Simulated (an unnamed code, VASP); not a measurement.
## GaSb: VASP beside the unnamed code

```
CELL_PARAMETERS angstrom
0.00000 2.94324 2.94324
2.94324 0.00000 2.94324
2.94324 2.94324 0.00000
ATOMIC_POSITIONS crystal
Ga 0.00000 0.00000 0.00000
Sb 0.25000 0.25000 0.25000
```

Change from the starting cell: hydrostatic strain -4.0%.

Alike in both runs: task single point; functional HSE06; k mesh 6 × 6 × 6; no spin polarisation.

```csv
,VASP,unnamed code
version,VASP 6.6.1,unnamed code
potentials or method,"VASP PAW PBE potentials, release 64 (Ga_d, Sb)","plane waves, PAW"
plane-wave cutoff (eV),520,420
occupations,"gaussian, width 0.01 eV",fixed
valence electrons in the cell,18,28
```

The unnamed code gave:

* gap on the k mesh at the Fermi level (eV): 1.29
* pressure (GPa): 9.1

Problem. Which values does VASP return?

Solution. gap on the k mesh at the Fermi level (eV): 1.34; pressure (GPa): 8.4.

VASP's potentials hold 18 valence electrons a cell and the unnamed code's 28, so a difference there can come from the potentials and not from the codes. The unnamed code's warnings: stress exchange threshold loose, stress scf threshold loose.

Spin-orbit coupling is off throughout.

Run times:

- unnamed code: 39 s of wall time on 1 NVIDIA H100 GPU, with 2 threads of an AMD EPYC 7R13 (Zen 3).

Each time is that of a single run on a shared host, so it is rough. A run may also have computed things that aren't shown. The unnamed code was a development build.
